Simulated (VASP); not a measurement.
# Pd (I4/mmm) in VASP: electric field gradients with PBEsol

Aim: the electric field gradients of Pd with PBEsol.

All numbers are computed with VASP 6.6.1; they aren't measurements. Logs are shortened: lines on timing, memory, paths and dates and some standing lists are left out, and cuts for length are marked.

**1. The cell of the first run**

Symmetry: I4/mmm, No. 139, tetragonal system. The conventional cell has a = 2.751 Å, b = 2.751 Å, c = 3.929 Å, α = 90.00°, β = 90.00°, γ = 90.00°. Pd (site symmetry 4/mmm) has 12 Pd at 2.75 to 2.76 Å within 3.6 Å.

**2. Electric field gradients, PBEsol (zz strain of +1 %)**

Contents of INCAR:

```
ALGO = Normal ; EDIFF = 1E-8
ENCUT = 400 ; GGA = PS
GGA_COMPAT = False ; ISIF = 2
ISMEAR = -1 ; LASPH = True
LCHARG = False ; LEFG = True
LREAL = False ; LWAVE = False
NBANDS = 11 ; NELM = 120
PREC = Accurate ; SIGMA = 0.05
```

Contents of KPOINTS:

```
k-points
0
Gamma
  18 18 18
```

Contents of POSCAR:

```
Pd
1.0
    0.0000000000      1.9449000000      1.9643490000
    1.9449000000      0.0000000000      1.9643490000
    1.9449000000      1.9449000000      0.0000000000
Pd
1
Direct
    0.0000000000      0.0000000000      0.0000000000
```

Potentials or basis: VASP PAW PBE potentials, release 64 (Pd).

Launch:

```bash
$ cat potpaw_PBE.64/Pd/POTCAR > POTCAR
$ mpirun -np 1 vasp_std > vasp.out
```

OUTCAR:

```text
EDIFF = 1E-8
   ENCUT = 400
   GGA = PS
   ISIF = 2
   ISMEAR = -1
   LASPH = True
   LREAL = False
   NELM = 120
   PREC = Accurate

 ion  position               nearest neighbor table
   1  0.000  0.000  0.000-

  LATTYP: Found a body centered tetragonal cell.
 ALAT       =     2.7505039575
 C/A-ratio  =     1.4283556980

  Lattice vectors:

 A1 = (  -1.9449000000,   0.0000000000,   1.9643490000)
 A2 = (   1.9449000000,   0.0000000000,   1.9643490000)
 A3 = (   0.0000000000,   1.9449000000,  -1.9643490000)

Analysis of symmetry for initial positions (statically):
=====================================================================
 Subroutine PRICEL returns:
 Original cell was already a primitive cell.

 Routine SETGRP: Setting up the symmetry group for a
 body centered tetragonal supercell.

 Subroutine GETGRP returns: Found 16 space group operations
 (whereof 16 operations were pure point group operations)
 out of a pool of 16 trial point group operations.

The static configuration has the point symmetry D_4h.

Analysis of symmetry for dynamics (positions and initial velocities):
=====================================================================
 Subroutine PRICEL returns:
 Original cell was already a primitive cell.

 Routine SETGRP: Setting up the symmetry group for a
 body centered tetragonal supercell.

 Subroutine GETGRP returns: Found 16 space group operations
 (whereof 16 operations were pure point group operations)
 out of a pool of 16 trial point group operations.

The dynamic configuration has the point symmetry D_4h.

 Subroutine INISYM returns: Found 16 space group operations
 (whereof 16 operations are pure point group operations),
 and found     1 'primitive' translations

----------------------------------------------------------------------------------------

                                     Primitive cell

  volume of cell :      14.8608

  direct lattice vectors                    reciprocal lattice vectors
     0.000000000  1.944900000  1.964349000    -0.257082626  0.257082626  0.254537254
     1.944900000  0.000000000  1.964349000     0.257082626 -0.257082626  0.254537254
     1.944900000  1.944900000  0.000000000     0.257082626  0.257082626 -0.254537254

  length of vectors
     2.764290687  2.764290687  2.750503957     0.443815465  0.443815465  0.443815465

  position of ions in fractional coordinates (direct lattice)
     0.000000000  0.000000000  0.000000000

  ion indices of the primitive-cell ions
   primitive index   ion index
                 1           1

----------------------------------------------------------------------------------------

 KPOINTS: k-points

Automatic generation of k-mesh.
 Grid dimensions read from file:
 generate k-points for:   18   18   18

 Generating k-lattice:

  Cartesian coordinates                     Fractional coordinates (reciprocal lattice)
    -0.014282368  0.014282368  0.014140959     0.055555556  0.000000000  0.000000000
     0.014282368 -0.014282368  0.014140959     0.000000000  0.055555556  0.000000000
     0.014282368  0.014282368 -0.014140959    -0.000000000 -0.000000000  0.055555556

  Length of vectors
     0.024656415  0.024656415  0.024656415

  Shift w.r.t. Gamma in fractional coordinates (k-lattice)
     0.000000000  0.000000000  0.000000000

 Subroutine IBZKPT returns following result:
 ===========================================

 Found    480 irreducible k-points:

 Following reciprocal coordinates:
            Coordinates               Weight
  0.000000  0.000000  0.000000      1.000000
  0.055556 -0.000000  0.000000      8.000000
  0.111111 -0.000000  0.000000      8.000000
  0.166667  0.000000  0.000000      8.000000
  0.222222 -0.000000  0.000000      8.000000
  0.277778 -0.000000  0.000000      8.000000
[... 16 lines left out ...]
 -0.277778  0.055556  0.000000      8.000000
 -0.222222  0.055556  0.000000      8.000000
 [... further k-points ...]
   k-points           NKPTS =    480   k-points in BZ     NKDIM =    480   number of bands    NBANDS=     11
   number of dos      NEDOS =    301   number of ions     NIONS =      1
   total plane-waves  NPLWV =   5832
   dimension x,y,z NGX =    18 NGY =   18 NGZ =   18
   dimension x,y,z NGXF=    36 NGYF=   36 NGZF=   36
   ions per type =               1
   NGX,Y,Z   is equivalent  to a cutoff of  10.83, 10.83, 10.88 a.u.
   NGXF,Y,Z  is equivalent  to a cutoff of  21.65, 21.65, 21.76 a.u.
 SYSTEM =  unknown system
   PREC   = accura    normal or accurate (medium, high low for compatibility)
   ISTART =      0    job   : 0-new  1-cont  2-samecut
   ICHARG =      2    charge: 1-file 2-atom 10-const
   ISPIN  =      1    spin polarized calculation?
   LNONCOLLINEAR =      F non collinear calculations
   LSORBIT =      F    spin-orbit coupling
   LASPH  =      T    aspherical Exc in radial PAW
   ENCUT  =  400.0 eV  29.40 Ry    5.42 a.u.   4.51  4.51  4.49*2*pi/ulx,y,z
   NELM   =    120;   NELMIN=  2; NELMDL= -5     # of ELM steps
   EDIFF  = 0.1E-07   stopping-criterion for ELM
   LREAL  =      F    real-space projection
   EDIFFG = 0.1E-06   stopping-criterion for IOM
   NSW    =      0    number of steps for IOM
   IBRION =     -1    ionic relax: 0-MD 1-quasi-New 2-CG
   NFREE  =      0    steps in history (QN), initial steepest desc. (CG)
   ISIF   =      2    stress and relaxation
   ISYM   =      2    0-nonsym 1-usesym 2-fastsym
   POTIM  = 0.5000    time-step for ionic-motion
   TEBEG  =    0.0;   TEEND  =   0.0 temperature during run
   PSTRESS=    0.0 pullay stress
   NELECT =      10.0000    total number of electrons
   NUPDOWN=      -1.0000    fix difference up-down
   EMIN   =  10.00;   EMAX   =-10.00  energy-range for DOS
   EFERMI =   0.00;   METHOD = LEGACY
   ISMEAR =    -1;   SIGMA  =   0.05  broadening in eV -4-tet -1-fermi 0-gaus
   EFERMI_NEDOS =   21; number of points for ismear=-14 and -15
   IALGO  =     38    algorithm
   IMIX   =      4    mixing-type and parameters
     AMIX     =   0.40;   BMIX     =  1.00
     AMIX_MAG =   1.60;   BMIX_MAG =  1.00
  volume/ion in A,a.u.               =      14.86       100.29
  Fermi-wavevector in a.u.,A,eV,Ry     =   1.434588  2.710978 28.001359  2.058042
  Thomas-Fermi vector in A             =   2.553980
   LORBIT       =      0    0 simple, 1 ext, 2 COOP (PROOUT), +10 PAW based schemes
   GGA     = PS    functional components
   LHFCALC =     F    Hartree Fock is set to
   AEXX    =    0.0000 exact exchange contribution
   IVDW    =     0    specifies the selected vdW correction
   LEPSILON=     F    determine dielectric tensor
   LRPA    =     F    only Hartree local field effects (RPA)
 non-spin polarized calculation
  energy-cutoff  :      400.00
  volume of cell :       14.86
 maximum number of plane-waves:       286
 NGX is ok and might be reduce to    18

 number of electron      10.0000000 magnetization

 number of electron       9.9999995 magnetization

 Free energy of the ion-electron system (eV)
  ---------------------------------------------------
  ext. energy  EPLUGINS =         0.00000000
  ---------------------------------------------------
  free energy    TOTEN  =        -5.96832676 eV

  energy without entropy =       -5.94997838  energy(sigma->0) =       -5.95915257

 E-fermi :   9.4993     XC(G=0): -13.3339

 val. band max:        9.4987008577   @ k =   0.5000   0.0000   0.4444
 cond. band min:       9.5022590802   @ k =  -0.3889   0.3889   0.0556
 fundamental gap:      0.0035582226
 Fermi energy:         9.4993156269

 k-point     1 :       0.0000    0.0000    0.0000
  band No.  band energies     occupation
      1       2.3122      2.00000
      2       6.6117      2.00000
      3       6.7056      2.00000
      4       6.7056      2.00000
      5       8.2372      2.00000
      6       8.3349      2.00000
      7      26.6202      0.00000
      8      31.1896      0.00000
      9      31.4230      0.00000
     10      31.4230      0.00000
     11      35.6146      0.00000

 k-point     2 :       0.0556   -0.0000    0.0000
  band No.  band energies     occupation
      1       2.4240      2.00000
      2       6.6092      2.00000
      3       6.7070      2.00000
      4       6.7446      2.00000
      5       8.2197      2.00000
      6       8.3150      2.00000
      7      26.7387      0.00000
      8      30.5734      0.00000
      9      31.4045      0.00000
     10      31.5500      0.00000
     11      35.6774      0.00000
[... 295 lines left out ...]
 k-point    24 :      -0.2222    0.0556    0.0000
  band No.  band energies     occupation
      1       4.0327      2.00000
      2       6.4440      2.00000
      3       6.9580      2.00000
      4       7.0720      2.00000
      5       8.1824      2.00000
      6       8.6706      2.00000
      7      24.2741      0.00000
      8      27.6231      0.00000
      9      31.4889      0.00000
     10      33.9633      0.00000
     11      34.4032      0.00000

 [... further k-points ...]

------------------------ aborting loop because EDIFF is reached ----------------------------------------

  FORCE on cell =-STRESS in cart. coord.  units (eV):
  Direction    XX          YY          ZZ          XY          YZ          ZX
  --------------------------------------------------------------------------------------
  -------------------------------------------------------------------------------------
  Total       -0.4221468     -0.4221468     -0.4790416      0.0000000     -0.0000000     -0.0000000
  in kB      -45.5125190    -45.5125190    -51.6464646      0.0000000     -0.0000000     -0.0000000
  external PRESSURE =     -47.5571676 kB  Pullay stress =       0.0000000 kB

 VOLUME and BASIS-vectors are now :
 -----------------------------------------------------------------------------
  energy-cutoff  :      400.00
  volume of cell :       14.86
      direct lattice vectors                 reciprocal lattice vectors
     0.000000000  1.944900000  1.964349000    -0.257082626  0.257082626  0.254537254
     1.944900000  0.000000000  1.964349000     0.257082626 -0.257082626  0.254537254
     1.944900000  1.944900000  0.000000000     0.257082626  0.257082626 -0.254537254

 POSITION                                       TOTAL-FORCE (eV/Angst)
 -----------------------------------------------------------------------------------
      0.00000      0.00000      0.00000        -0.000000     -0.000000      0.000000
 -----------------------------------------------------------------------------------
    total drift:                                0.000000     -0.000000     -0.000000

  FREE ENERGIE OF THE ION-ELECTRON SYSTEM (eV)
  ---------------------------------------------------
  free  energy   TOTEN  =        -5.9683267552 eV

  energy  without entropy=       -5.9499783761  energy(sigma->0) =       -5.95915257

 Electric field gradients (V/A^2)
---------------------------------------------------------------------
 ion       V_xx      V_yy      V_zz      V_xy      V_xz      V_yz
---------------------------------------------------------------------
   1       0.539     0.539    -1.078     0.001     0.000     0.000
---------------------------------------------------------------------

 Electric field gradients after diagonalization (V/A^2)
 (convention: |V_zz| > |V_xx| > |V_yy|)
----------------------------------------------------------------------
 ion       V_xx      V_yy      V_zz     asymmetry (V_yy - V_xx)/ V_zz
----------------------------------------------------------------------
   1       0.540     0.538    -1.078       0.002
----------------------------------------------------------------------

           NMR quadrupolar parameters

 Cq : quadrupolar parameter    Cq=e*Q*V_zz/h
 eta: asymmetry parameters     (V_yy - V_xx)/ V_zz
 Q  : nuclear electric quadrupole moment in mb (millibarn)
----------------------------------------------------------------------
 ion       Cq(MHz)       eta       Q (mb)
----------------------------------------------------------------------
   1      -0.003       0.002       1.000
----------------------------------------------------------------------
```

Run time: 45 s. Hardware: 1 thread of Intel Xeon (Emerald Rapids), shared host; peak memory 0.16 GiB.

What came out:

```yaml
Free_energy: -5.9683 eV
Pressure: -4.8 GPa
Band_gap_on_the_k_mesh: zero (bands 5 and 6 overlap by 1.56 eV)
Largest_electric_field_gradient_by_atom: Pd -1.1 V/Å²
```

Levels at points of the mesh, in eV from the Fermi level:
```tsv
k point	band 3	band 4	band 5	band 6	band 7	band 8
(0.00, 0.00, 0.00)	-2.79	-2.79	-1.26	-1.16	17.12	21.69
(0.50, 0.00, 0.00)	-2.82	-0.04	0.00	0.93	7.20	16.47
(0.50, 0.50, 0.00)	-0.04	0.28	0.28	3.12	10.45	13.19
(0.50, 0.00, 0.50)	-0.05	0.25	0.32	3.31	10.72	12.98
```

Electric field gradients, principal values (V/Å²):
```
atom  least  middle  greatest (by size)
1 Pd  0.538   0.540              -1.078
```

Caveat: the cell differs from its parent crystal (zz strain of +1 %); the cell stands under tension; without QUAD_EFG the Cq values of the log hold for a quadrupole moment of 1 mb, not for the nuclei; the PAW data sets were made with another functional, which shifts forces and pressure a little.
